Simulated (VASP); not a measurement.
# FeNi3 (Fm-3m) in VASP: a series of runs

The runs below take FeNi3 through single point, with LDA.

All numbers are computed with VASP 6.6.1; they aren't measurements. Logs are shortened: lines on timing, memory, paths and dates and some standing lists are left out, and cuts for length are marked.

## Step 1: The cell of the first run

Symmetry: Fm-3m, No. 225, cubic system. Conventional cell: a = 5.581 Å, b = 5.581 Å, c = 5.581 Å, α = 90.00°, β = 90.00°, γ = 90.00°. Fe (site symmetry m-3m) has 14 Ni at 2.42 to 2.79 Å within 3.2 Å. Within 3.2 Å of Ni (site symmetry -43m) lie 4 Fe at 2.42 Å and 10 Ni at 2.42 to 2.79 Å. Ni (site symmetry m-3m) has 8 Ni at 2.42 Å and 6 Fe at 2.79 Å within 3.2 Å.

## Step 2: Single point, LDA

The input, INCAR:

```
SYSTEM = FeNi3
ALGO     = Normal         ! electronic algorithm
EDIFF    = 1E-6           ! SCF threshold, eV
ENCUT    = 520            ! plane-wave cutoff, eV
ISIF     = 2              ! what is computed and relaxed
ISMEAR   = -1             ! smearing method
LASPH    = .True.         ! aspherical terms in the spheres
LCHARG   = .False.        ! write CHGCAR
LREAL    = .False.        ! projectors in reciprocal space
LWAVE    = .False.        ! write WAVECAR
NBANDS   = 27             ! bands
NELM     = 80             ! most SCF steps
PREC     = Accurate       ! precision mode
SIGMA    = 0.05           ! smearing width, eV
```

The input, KPOINTS:

```
k-points
0
Gamma
  7 7 7
  0 0 0
```

The input, POSCAR:

```
FeNi3
1.0
    0.0000000000      2.7903700000      2.7903700000
    2.7903700000      0.0000000000      2.7903700000
    2.7903700000      2.7903700000      0.0000000000
Fe Ni
1 3
Direct
    0.0000000000      0.0000000000      0.0000000000
    0.7500000000      0.7500000000      0.7500000000
    0.2500000000      0.2500000000      0.2500000000
    0.5000000000      0.5000000000      0.5000000000
```

Potentials or basis: VASP PAW LDA potentials, release 64 (Fe, Ni).

Launch:

```sh
> cat potpaw_LDA.64/Fe/POTCAR potpaw_LDA.64/Ni/POTCAR > POTCAR
> mpirun -np 1 vasp_std > vasp.out
```

OUTCAR:

```text
SYSTEM = FeNi3
   EDIFF = 1E-6
   ENCUT = 520
   ISIF = 2
   ISMEAR = -1
   LASPH = .True.
   LREAL = .False.
   NELM = 80
   PREC = Accurate

 ion  position               nearest neighbor table
   1  0.000  0.000  0.000-   2 2.42   3 2.42   2 2.42   2 2.42   2 2.42   3 2.42   3 2.42   3 2.42
                             4 2.79   4 2.79   4 2.79   4 2.79   4 2.79   4 2.79
   2  0.750  0.750  0.750-   1 2.42   4 2.42   4 2.42   4 2.42   4 2.42   1 2.42   1 2.42   1 2.42
                             3 2.79   3 2.79   3 2.79   3 2.79   3 2.79   3 2.79
   3  0.250  0.250  0.250-   1 2.42   4 2.42   1 2.42   1 2.42   1 2.42   4 2.42   4 2.42   4 2.42
                             2 2.79   2 2.79   2 2.79   2 2.79   2 2.79   2 2.79
   4  0.500  0.500  0.500-   2 2.42   3 2.42   3 2.42   3 2.42   3 2.42   2 2.42   2 2.42   2 2.42
                             1 2.79   1 2.79   1 2.79   1 2.79   1 2.79   1 2.79

  LATTYP: Found a face centered cubic cell.
 ALAT       =     5.5807400000

  Lattice vectors:

 A1 = (   0.0000000000,   2.7903700000,   2.7903700000)
 A2 = (   2.7903700000,   0.0000000000,   2.7903700000)
 A3 = (   2.7903700000,   2.7903700000,   0.0000000000)

Analysis of symmetry for initial positions (statically):
=====================================================================
 Subroutine PRICEL returns:
 Original cell was already a primitive cell.

 Routine SETGRP: Setting up the symmetry group for a
 face centered cubic supercell.

 Subroutine GETGRP returns: Found 48 space group operations
 (whereof 48 operations were pure point group operations)
 out of a pool of 48 trial point group operations.

The static configuration has the point symmetry O_h .

Analysis of symmetry for dynamics (positions and initial velocities):
=====================================================================
 Subroutine PRICEL returns:
 Original cell was already a primitive cell.

 Routine SETGRP: Setting up the symmetry group for a
 face centered cubic supercell.

 Subroutine GETGRP returns: Found 48 space group operations
 (whereof 48 operations were pure point group operations)
 out of a pool of 48 trial point group operations.

The dynamic configuration has the point symmetry O_h .

 Subroutine INISYM returns: Found 48 space group operations
 (whereof 48 operations are pure point group operations),
 and found     1 'primitive' translations

----------------------------------------------------------------------------------------

                                     Primitive cell

  volume of cell :      43.4526

  direct lattice vectors                    reciprocal lattice vectors
[... 88 lines left out ...]
   EDIFFG = 0.1E-04   stopping-criterion for IOM
   NSW    =      0    number of steps for IOM
   IBRION =     -1    ionic relax: 0-MD 1-quasi-New 2-CG
   NFREE  =      0    steps in history (QN), initial steepest desc. (CG)
   ISIF   =      2    stress and relaxation
   ISYM   =      2    0-nonsym 1-usesym 2-fastsym
   POTIM  = 0.5000    time-step for ionic-motion
   TEBEG  =    0.0;   TEEND  =   0.0 temperature during run
   PSTRESS=    0.0 pullay stress
   NELECT =      38.0000    total number of electrons
   NUPDOWN=      -1.0000    fix difference up-down
   EMIN   =  10.00;   EMAX   =-10.00  energy-range for DOS
   EFERMI =   0.00;   METHOD = LEGACY
   ISMEAR =    -1;   SIGMA  =   0.05  broadening in eV -4-tet -1-fermi 0-gaus
   EFERMI_NEDOS =   21; number of points for ismear=-14 and -15
   IALGO  =     38    algorithm
   IMIX   =      4    mixing-type and parameters
     AMIX     =   0.40;   BMIX     =  1.00
     AMIX_MAG =   1.60;   BMIX_MAG =  1.00
  volume/ion in A,a.u.               =      10.86        73.31
  Fermi-wavevector in a.u.,A,eV,Ry     =   1.565540  2.958442 33.346740  2.450916
  Thomas-Fermi vector in A             =   2.668001
   LORBIT       =      0    0 simple, 1 ext, 2 COOP (PROOUT), +10 PAW based schemes
   GGA     = CA    functional components
   LHFCALC =     F    Hartree Fock is set to
   AEXX    =    0.0000 exact exchange contribution
   IVDW    =     0    specifies the selected vdW correction
   LEPSILON=     F    determine dielectric tensor
   LRPA    =     F    only Hartree local field effects (RPA)
 non-spin polarized calculation
  energy-cutoff  :      520.00
  volume of cell :       43.45
 maximum number of plane-waves:      1211
 NGX is ok and might be reduce to    30
   NGX = 15   NGY = 15   NGZ = 15

 number of electron      38.0000019 magnetization

 Free energy of the ion-electron system (eV)
  ---------------------------------------------------
  ext. energy  EPLUGINS =         0.00000000
  ---------------------------------------------------
  free energy    TOTEN  =       -27.97215976 eV

  energy without entropy =      -27.86751434  energy(sigma->0) =      -27.91983705

 E-fermi :   8.2693     XC(G=0): -13.6451

 val. band max:        8.2685198705   @ k =   0.4286   0.2857   0.0000
 cond. band min:       8.2813170700   @ k =   0.2857   0.2857   0.0000
 fundamental gap:      0.0127971994
 Fermi energy:         8.2692848063

 k-point     1 :       0.0000    0.0000    0.0000
  band No.  band energies     occupation
      1      -0.5643      2.00000
      2       4.1311      2.00000
      3       4.1311      2.00000
      4       5.2551      2.00000
      5       5.2551      2.00000
      6       5.2551      2.00000
[... 589 lines left out ...]
     26      19.3098      0.00000
     27      19.6540      0.00000

------------------------ aborting loop because EDIFF is reached ----------------------------------------

  FORCE on cell =-STRESS in cart. coord.  units (eV):
  Direction    XX          YY          ZZ          XY          YZ          ZX
  --------------------------------------------------------------------------------------
  -------------------------------------------------------------------------------------
  Total       -4.8419491     -4.8419491     -4.8419491      0.0000000      0.0000000      0.0000000
  in kB     -178.5317340   -178.5317340   -178.5317340      0.0000000      0.0000000      0.0000000
  external PRESSURE =    -178.5317340 kB  Pullay stress =       0.0000000 kB

 VOLUME and BASIS-vectors are now :
 -----------------------------------------------------------------------------
  energy-cutoff  :      520.00
  volume of cell :       43.45
      direct lattice vectors                 reciprocal lattice vectors
     0.000000000  2.790370000  2.790370000    -0.179187706  0.179187706  0.179187706
     2.790370000  0.000000000  2.790370000     0.179187706 -0.179187706  0.179187706
     2.790370000  2.790370000  0.000000000     0.179187706  0.179187706 -0.179187706

 POSITION                                       TOTAL-FORCE (eV/Angst)
 -----------------------------------------------------------------------------------
      0.00000      0.00000      0.00000         0.000000      0.000000      0.000000
      4.18555      4.18555      4.18555         0.000000      0.000000      0.000000
      1.39518      1.39518      1.39518        -0.000000     -0.000000     -0.000000
      2.79037      2.79037      2.79037         0.000000      0.000000      0.000000
 -----------------------------------------------------------------------------------
    total drift:                                0.000000     -0.000000      0.000000

  FREE ENERGIE OF THE ION-ELECTRON SYSTEM (eV)
  ---------------------------------------------------
  free  energy   TOTEN  =       -27.9721597615 eV

  energy  without entropy=      -27.8675143418  energy(sigma->0) =      -27.91983705
```

OSZICAR:

```text
N       E                     dE             d eps       ncg     rms          rms(c)
DAV:   1     0.250117148416E+03    0.25012E+03   -0.17451E+04  1096   0.203E+03
DAV:   2    -0.180189547062E+02   -0.26814E+03   -0.25709E+03  1080   0.360E+02
DAV:   3    -0.327770446693E+02   -0.14758E+02   -0.14208E+02  1128   0.116E+02
DAV:   4    -0.329796932370E+02   -0.20265E+00   -0.20235E+00  1239   0.148E+01
DAV:   5    -0.329863530931E+02   -0.66599E-02   -0.66593E-02  1565   0.221E+00    0.213E+01
DAV:   6    -0.368367281177E+02   -0.38504E+01   -0.94081E+01  1175   0.126E+02    0.396E+01
DAV:   7    -0.321707612935E+02    0.46660E+01   -0.31645E+01  1253   0.154E+02    0.251E+01
DAV:   8    -0.311992023391E+02    0.97156E+00   -0.25091E+01  1687   0.627E+01    0.318E+01
DAV:   9    -0.280087558863E+02    0.31904E+01   -0.11912E+01  1331   0.404E+01    0.355E+00
DAV:  10    -0.279993511508E+02    0.94047E-02   -0.37336E-01  1229   0.833E+00    0.247E+00
DAV:  11    -0.279922748990E+02    0.70763E-02   -0.11245E-01  1175   0.633E+00    0.229E+00
DAV:  12    -0.279737531323E+02    0.18522E-01   -0.47866E-02  1650   0.382E+00    0.505E-01
DAV:  13    -0.279728146425E+02    0.93849E-03   -0.30397E-03  1446   0.593E-01    0.354E-01
DAV:  14    -0.279725038560E+02    0.31079E-03   -0.62660E-04  1879   0.557E-01    0.301E-01
DAV:  15    -0.279721838093E+02    0.32005E-03   -0.94848E-04  1905   0.622E-01    0.958E-02
DAV:  16    -0.279721667980E+02    0.17011E-04   -0.10617E-04  1375   0.120E-01    0.415E-02
DAV:  17    -0.279721603691E+02    0.64290E-05   -0.76705E-06  1295   0.451E-02    0.167E-02
DAV:  18    -0.279721597615E+02    0.60762E-06   -0.16167E-06   621   0.180E-02
   1 F= -.27972160E+02 E0= -.27919837E+02  d E =-.104645E+00
```

It took 24 s on 1 thread of Intel Xeon Platinum 8488C (Sapphire Rapids), shared host; peak memory 0.16 GiB.

What came out:

```
Free energy            : -27.9722 eV
Pressure               : -17.9 GPa
Band gap on the k mesh : zero (bands 19 and 20 overlap by 0.33 eV)
```

Caveat: the cell stands under tension; the run has no spin polarisation. Spin polarisation is off, so any magnetic state and its effect on volume and gap are missing.

(Continued in part 2 of 2.)
